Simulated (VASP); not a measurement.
# SnP4 in VASP: notebook

The runs below take SnP4 through single point, with PBE.

Program: VASP 6.6.1. These are calculated values, not measurements. Logs are shortened: lines on timing, memory, paths and dates and some standing lists are left out, and cuts for length are marked.

**1. The cell of the first run**

Symmetry: Im-3m, No. 229, cubic system. The conventional cell has a = 6.068 Å, b = 6.068 Å, c = 6.068 Å, α = 90.00°, β = 90.00°, γ = 90.00°. Sn (site symmetry m-3m) has 8 P at 2.63 Å within 3.5 Å. P (site symmetry -3m) has 2 Sn at 2.63 Å and 6 P at 3.03 Å within 3.5 Å.

The cell was generated, and may not be a known phase.

**2. Single point, PBE**

INCAR

```
PREC = Accurate ; ENCUT = 500
EDIFF = 1E-6 ; ISMEAR = 0
SIGMA = 0.2 ; LREAL = F
LASPH = T ; NELM = 120
ALGO = Normal ; ISIF = 2
LWAVE = F ; LCHARG = F
GGA = PE ; NBANDS = 25
GGA_COMPAT = F
```

KPOINTS

```
Automatic mesh
0
Gamma
  4 4 4
```

POSCAR

```
SnP4
1.0
   -3.0338661150      3.0338661150      3.0338661150
    3.0338661150     -3.0338661150      3.0338661150
    3.0338661150      3.0338661150     -3.0338661150
Sn P
1 4
Direct
    0.0000000000      0.0000000000      0.0000000000
    0.5000000000      0.5000000000      0.5000000000
    0.0000000000      0.0000000000      0.5000000000
    0.0000000000      0.5000000000      0.0000000000
    0.5000000000      0.0000000000      0.0000000000
```

Potentials or basis: VASP PAW PBE potentials, release 64 (Sn_d, P).

The run is started by

```sh
$ cat potpaw_PBE.64/Sn_d/POTCAR potpaw_PBE.64/P/POTCAR > POTCAR
$ mpirun -np 1 vasp_std > vasp.out
```

OUTCAR:

```text
PREC = Accurate
   ENCUT = 500
   EDIFF = 1E-6
   ISMEAR = 0
   LREAL = F
   LASPH = T
   NELM = 120
   ISIF = 2
   GGA = PE

 ion  position               nearest neighbor table
   1  0.000  0.000  0.000-   2 2.63   3 2.63   4 2.63   5 2.63   3 2.63   4 2.63   5 2.63   2 2.63

   2  0.500  0.500  0.500-   1 2.63   1 2.63
   3  0.000  0.000  0.500-   1 2.63   1 2.63
   4  0.000  0.500  0.000-   1 2.63   1 2.63
   5  0.500  0.000  0.000-   1 2.63   1 2.63

  LATTYP: Found a body centered cubic cell.
 ALAT       =     6.0677322300

  Lattice vectors:

 A1 = (  -3.0338661150,   3.0338661150,   3.0338661150)
 A2 = (   3.0338661150,  -3.0338661150,   3.0338661150)
 A3 = (   3.0338661150,   3.0338661150,  -3.0338661150)

Analysis of symmetry for initial positions (statically):
=====================================================================
 Subroutine PRICEL returns:
 Original cell was already a primitive cell.

 Routine SETGRP: Setting up the symmetry group for a
 body centered cubic supercell.

 Subroutine GETGRP returns: Found 48 space group operations
 (whereof 48 operations were pure point group operations)
 out of a pool of 48 trial point group operations.

The static configuration has the point symmetry O_h .

Analysis of symmetry for dynamics (positions and initial velocities):
=====================================================================
 Subroutine PRICEL returns:
 Original cell was already a primitive cell.

 Routine SETGRP: Setting up the symmetry group for a
 body centered cubic supercell.

 Subroutine GETGRP returns: Found 48 space group operations
 (whereof 48 operations were pure point group operations)
 out of a pool of 48 trial point group operations.

The dynamic configuration has the point symmetry O_h .

 Subroutine INISYM returns: Found 48 space group operations
 (whereof 48 operations are pure point group operations),
 and found     1 'primitive' translations

----------------------------------------------------------------------------------------

                                     Primitive cell

  volume of cell :     111.6990

  direct lattice vectors                    reciprocal lattice vectors
    -3.033866115  3.033866115  3.033866115     0.000000000  0.164806218  0.164806218
     3.033866115 -3.033866115  3.033866115     0.164806218  0.000000000  0.164806218
     3.033866115  3.033866115 -3.033866115     0.164806218  0.164806218  0.000000000

  length of vectors
     5.254810255  5.254810255  5.254810255     0.233071189  0.233071189  0.233071189

  position of ions in fractional coordinates (direct lattice)
     0.000000000  0.000000000  0.000000000
     0.500000000  0.500000000  0.500000000
     0.000000000  0.000000000  0.500000000
     0.000000000  0.500000000  0.000000000
     0.500000000  0.000000000  0.000000000

  ion indices of the primitive-cell ions
   primitive index   ion index
                 1           1
                 2           2
                 3           3
                 4           4
                 5           5

----------------------------------------------------------------------------------------

 KPOINTS: Automatic mesh

Automatic generation of k-mesh.
 Grid dimensions read from file:
 generate k-points for:    4    4    4

 Generating k-lattice:

  Cartesian coordinates                     Fractional coordinates (reciprocal lattice)
     0.000000000  0.041201554  0.041201554     0.250000000  0.000000000  0.000000000
     0.041201554  0.000000000  0.041201554     0.000000000  0.250000000  0.000000000
     0.041201554  0.041201554  0.000000000     0.000000000  0.000000000  0.250000000

  Length of vectors
     0.058267797  0.058267797  0.058267797

  Shift w.r.t. Gamma in fractional coordinates (k-lattice)
     0.000000000  0.000000000  0.000000000

 Subroutine IBZKPT returns following result:
 ===========================================

 Found      8 irreducible k-points:

 Following reciprocal coordinates:
            Coordinates               Weight
  0.000000  0.000000  0.000000      1.000000
  0.250000  0.000000  0.000000     12.000000
  0.500000  0.000000  0.000000      6.000000
  0.250000  0.250000  0.000000     24.000000
  0.250000  0.250000  0.250000      2.000000
 -0.250000  0.250000  0.250000      6.000000
  0.500000  0.500000  0.250000     12.000000
  0.500000  0.500000  0.500000      1.000000
   k-points           NKPTS =      8   k-points in BZ     NKDIM =      8   number of bands    NBANDS=     25
   number of dos      NEDOS =    301   number of ions     NIONS =      5
   total plane-waves  NPLWV =  64000
   dimension x,y,z NGX =    40 NGY =   40 NGZ =   40
   dimension x,y,z NGXF=    80 NGYF=   80 NGZF=   80
   ions per type =               1   4
   NGX,Y,Z   is equivalent  to a cutoff of  12.65, 12.65, 12.65 a.u.
   NGXF,Y,Z  is equivalent  to a cutoff of  25.31, 25.31, 25.31 a.u.
 SYSTEM =  unknown system
   PREC   = accura    normal or accurate (medium, high low for compatibility)
   ISTART =      0    job   : 0-new  1-cont  2-samecut
   ICHARG =      2    charge: 1-file 2-atom 10-const
   ISPIN  =      1    spin polarized calculation?
   LNONCOLLINEAR =      F non collinear calculations
   LSORBIT =      F    spin-orbit coupling
   LASPH  =      T    aspherical Exc in radial PAW
   ENCUT  =  500.0 eV  36.75 Ry    6.06 a.u.   9.58  9.58  9.58*2*pi/ulx,y,z
   NELM   =    120;   NELMIN=  2; NELMDL= -5     # of ELM steps
   EDIFF  = 0.1E-05   stopping-criterion for ELM
   LREAL  =      F    real-space projection
   EDIFFG = 0.1E-04   stopping-criterion for IOM
   NSW    =      0    number of steps for IOM
   IBRION =     -1    ionic relax: 0-MD 1-quasi-New 2-CG
   NFREE  =      0    steps in history (QN), initial steepest desc. (CG)
   ISIF   =      2    stress and relaxation
   ISYM   =      2    0-nonsym 1-usesym 2-fastsym
   POTIM  = 0.5000    time-step for ionic-motion
   TEBEG  =    0.0;   TEEND  =   0.0 temperature during run
   PSTRESS=    0.0 pullay stress
   NELECT =      34.0000    total number of electrons
   NUPDOWN=      -1.0000    fix difference up-down
   EMIN   =  10.00;   EMAX   =-10.00  energy-range for DOS
   EFERMI =   0.00;   METHOD = LEGACY
   ISMEAR =     0;   SIGMA  =   0.20  broadening in eV -4-tet -1-fermi 0-gaus
   EFERMI_NEDOS =   21; number of points for ismear=-14 and -15
   IALGO  =     38    algorithm
   IMIX   =      4    mixing-type and parameters
     AMIX     =   0.40;   BMIX     =  1.00
     AMIX_MAG =   1.60;   BMIX_MAG =  1.00
  volume/ion in A,a.u.               =      22.34       150.76
  Fermi-wavevector in a.u.,A,eV,Ry     =   1.101247  2.081055 16.500396  1.212745
  Thomas-Fermi vector in A             =   2.237671
   LORBIT       =      0    0 simple, 1 ext, 2 COOP (PROOUT), +10 PAW based schemes
   GGA     = PE    functional components
   LHFCALC =     F    Hartree Fock is set to
   AEXX    =    0.0000 exact exchange contribution
   IVDW    =     0    specifies the selected vdW correction
   LEPSILON=     F    determine dielectric tensor
   LRPA    =     F    only Hartree local field effects (RPA)
 non-spin polarized calculation
 Gauss-broadening in eV      SIGMA  =   0.20
  energy-cutoff  :      500.00
  volume of cell :      111.70
 maximum number of plane-waves:      2899
 NGX is ok and might be reduce to    40

 number of electron      34.0000014 magnetization

 Free energy of the ion-electron system (eV)
  ---------------------------------------------------
  ext. energy  EPLUGINS =         0.00000000
  ---------------------------------------------------
  free energy    TOTEN  =       -20.45418387 eV

  energy without entropy =      -20.37804544  energy(sigma->0) =      -20.41611466

 E-fermi :   5.6796     XC(G=0):  -9.6661

 val. band max:        5.6464272778   @ k =   0.5000   0.5000   0.2500
 cond. band min:       5.7606124390   @ k =   0.2500   0.0000   0.0000
 fundamental gap:      0.1141851612
 Fermi energy:         5.6796150118

 k-point     1 :       0.0000    0.0000    0.0000
  band No.  band energies     occupation
      1     -16.1866      2.00000
      2     -16.1866      2.00000
      3     -16.1866      2.00000
      4     -16.0964      2.00000
      5     -16.0964      2.00000
      6      -7.8233      2.00000
[... 17 lines left out ...]
     24       9.5285      0.00000
     25      11.8580      0.00000

 k-point     2 :       0.2500    0.0000    0.0000
  band No.  band energies     occupation
      1     -16.1869      2.00000
      2     -16.1839      2.00000
      3     -16.1805      2.00000
      4     -16.0968      2.00000
      5     -16.0967      2.00000
      6      -7.4189      2.00000
[... 17 lines left out ...]
     24       9.8616      0.00000
     25      11.9679      0.00000

 k-point     3 :       0.5000    0.0000    0.0000
  band No.  band energies     occupation
      1     -16.1873      2.00000
      2     -16.1812      2.00000
      3     -16.1745      2.00000
      4     -16.0972      2.00000
      5     -16.0970      2.00000
      6      -6.5824      2.00000
[... 17 lines left out ...]
     24      11.5347      0.00000
     25      12.4075      0.00000

 k-point     4 :       0.2500    0.2500    0.0000
  band No.  band energies     occupation
      1     -16.1855      2.00000
      2     -16.1811      2.00000
      3     -16.1764      2.00000
      4     -16.0972      2.00000
      5     -16.0971      2.00000
      6      -6.6962      2.00000
[... 17 lines left out ...]
     24      11.1759      0.00000
     25      11.3112      0.00000

 k-point     5 :       0.2500    0.2500    0.2500
  band No.  band energies     occupation
      1     -16.1811      2.00000
      2     -16.1811      2.00000
      3     -16.1811      2.00000
      4     -16.0970      2.00000
      5     -16.0970      2.00000
      6      -6.3006      2.00000
[... 17 lines left out ...]
     24      11.4129      0.00000
     25      11.4129      0.00000

 k-point     6 :      -0.2500    0.2500    0.2500
  band No.  band energies     occupation
      1     -16.1810      2.00000
      2     -16.1810      2.00000
      3     -16.1807      2.00000
      4     -16.0973      2.00000
      5     -16.0971      2.00000
      6      -7.0226      2.00000
[... 17 lines left out ...]
     24      10.8603      0.00000
     25      10.8653      0.00000

 k-point     7 :       0.5000    0.5000    0.2500
  band No.  band energies     occupation
      1     -16.1811      2.00000
      2     -16.1781      2.00000
      3     -16.1747      2.00000
      4     -16.0977      2.00000
      5     -16.0977      2.00000
      6      -6.1759      2.00000
[... 17 lines left out ...]
     24       9.7454      0.00000
     25      11.5540      0.00000

 k-point     8 :       0.5000    0.5000    0.5000
  band No.  band energies     occupation
      1     -16.1749      2.00000
      2     -16.1749      2.00000
      3     -16.1749      2.00000
      4     -16.0983      2.00000
      5     -16.0983      2.00000
      6      -5.3045      2.00000
[... 17 lines left out ...]
     24       8.5785      0.00000
     25       9.9728      0.00000

------------------------ aborting loop because EDIFF is reached ----------------------------------------

  FORCE on cell =-STRESS in cart. coord.  units (eV):
  Direction    XX          YY          ZZ          XY          YZ          ZX
  --------------------------------------------------------------------------------------
  -------------------------------------------------------------------------------------
  Total       -0.1488601     -0.1488601     -0.1488601     -0.0000000      0.0000000     -0.0000000
  in kB       -2.1352059     -2.1352059     -2.1352059     -0.0000000      0.0000000     -0.0000000
  external PRESSURE =      -2.1352059 kB  Pullay stress =       0.0000000 kB

 VOLUME and BASIS-vectors are now :
 -----------------------------------------------------------------------------
  energy-cutoff  :      500.00
  volume of cell :      111.70
      direct lattice vectors                 reciprocal lattice vectors
    -3.033866115  3.033866115  3.033866115     0.000000000  0.164806218  0.164806218
     3.033866115 -3.033866115  3.033866115     0.164806218  0.000000000  0.164806218
     3.033866115  3.033866115 -3.033866115     0.164806218  0.164806218  0.000000000

 POSITION                                       TOTAL-FORCE (eV/Angst)
 -----------------------------------------------------------------------------------
      0.00000      0.00000      0.00000        -0.000000      0.000000     -0.000000
      1.51693      1.51693      1.51693         0.000000      0.000000     -0.000000
      1.51693      1.51693     -1.51693        -0.000000     -0.000000      0.000000
      1.51693     -1.51693      1.51693         0.000000     -0.000000      0.000000
     -1.51693      1.51693      1.51693        -0.000000     -0.000000      0.000000
 -----------------------------------------------------------------------------------
    total drift:                                0.000000     -0.000000      0.000000

  FREE ENERGIE OF THE ION-ELECTRON SYSTEM (eV)
  ---------------------------------------------------
  free  energy   TOTEN  =       -20.4541838693 eV

  energy  without entropy=      -20.3780454425  energy(sigma->0) =      -20.41611466
```

It used 32 s of CPU time on 1 thread of Intel Xeon 8481C (shared host).

Results:

```
Free energy            : -20.4542 eV
Pressure               : -0.2 GPa
Band gap on the k mesh : zero (bands 17 and 18 overlap by 2.82 eV)
```

Levels at points of the mesh, in eV from the Fermi level:
```csv
k point,band 14,band 15,band 16,band 17,band 18,band 19,band 20,band 21
"(0.00, 0.00, 0.00)",-3.21,-3.21,-3.21,1.24,1.24,1.24,2.43,2.82
"(0.50, 0.00, 0.00)",-2.03,-1.63,-1.48,-1.04,-0.30,0.13,1.86,2.28
"(0.50, 0.50, 0.50)",-2.29,-2.29,1.84,1.84,1.84,2.25,2.25,2.25
```

Caveat: the k points lie up to 0.37 Å⁻¹ apart, too coarse for converged energies and pressures of a metal; spin-orbit coupling is left out, which moves the levels of the heavy elements.

**3. Single point, PBE**

This run uses another cell than the first one, of 22.17 Å³/atom.

INCAR

```
PREC = Accurate
ENCUT = 500
EDIFF = 1E-6
ISMEAR = 0
SIGMA = 0.2
LREAL = False
LASPH = True
NELM = 120
ALGO = Normal
ISIF = 2
LWAVE = False
LCHARG = False
GGA = PE
NBANDS = 25
GGA_COMPAT = False
```

KPOINTS is that of step 2.

POSCAR

```
SnP4
1.0
   -3.0262574976      3.0262574976      3.0262574976
    3.0262574976     -3.0262574976      3.0262574976
    3.0262574976      3.0262574976     -3.0262574976
Sn P
1 4
Direct
    0.0000000000      0.0000000000      0.0000000000
    0.4993830277      0.4993830277      0.4993830277
    0.0000000000      0.0000000000      0.5006169723
    0.0000000000      0.5006169723      0.0000000000
    0.5006169723      0.0000000000      0.0000000000
```

Potentials or basis: VASP PAW PBE potentials, release 64 (Sn_d, P).

The run is started by

```sh
$ cat potpaw_PBE.64/Sn_d/POTCAR potpaw_PBE.64/P/POTCAR > POTCAR
$ mpirun -np 1 vasp_std > vasp.out
```

Run time: 36 s. Hardware: 1 thread of Intel Xeon 8481C, shared host; peak memory 0.24 GiB.

The run converged. Its results:

* Free energy: -20.4538 eV
* Pressure: 0.3 GPa
* Largest force: 0.018 eV/Å
* Band gap on the k mesh: zero (bands 17 and 18 overlap by 2.84 eV)

Forces in eV/Å, atoms in the order of the input:
```
Sn   0.000  0.000  0.000
P    0.010  0.010  0.010
P   -0.010 -0.010  0.010
P   -0.010  0.010 -0.010
P    0.010 -0.010 -0.010
```

Levels at points of the mesh, in eV from the Fermi level:
| k point | band 15 | band 16 | band 17 | band 18 | band 19 | band 20 |
| --- | --- | --- | --- | --- | --- | --- |
| (0.00, 0.00, 0.00) | -3.24 | -3.24 | 1.24 | 1.24 | 1.24 | 2.45 |
| (0.50, 0.00, 0.00) | -1.65 | -1.49 | -1.05 | -0.31 | 0.14 | 1.88 |
| (0.50, 0.50, 0.50) | -2.31 | 1.83 | 1.83 | 1.83 | 2.27 | 2.27 |

Caveat: the k points lie up to 0.37 Å⁻¹ apart, too coarse for converged energies and pressures of a metal; spin-orbit coupling is left out, which moves the levels of the heavy elements.

The gap in the log of VASP goes by the Fermi energy; the results here count the filled bands.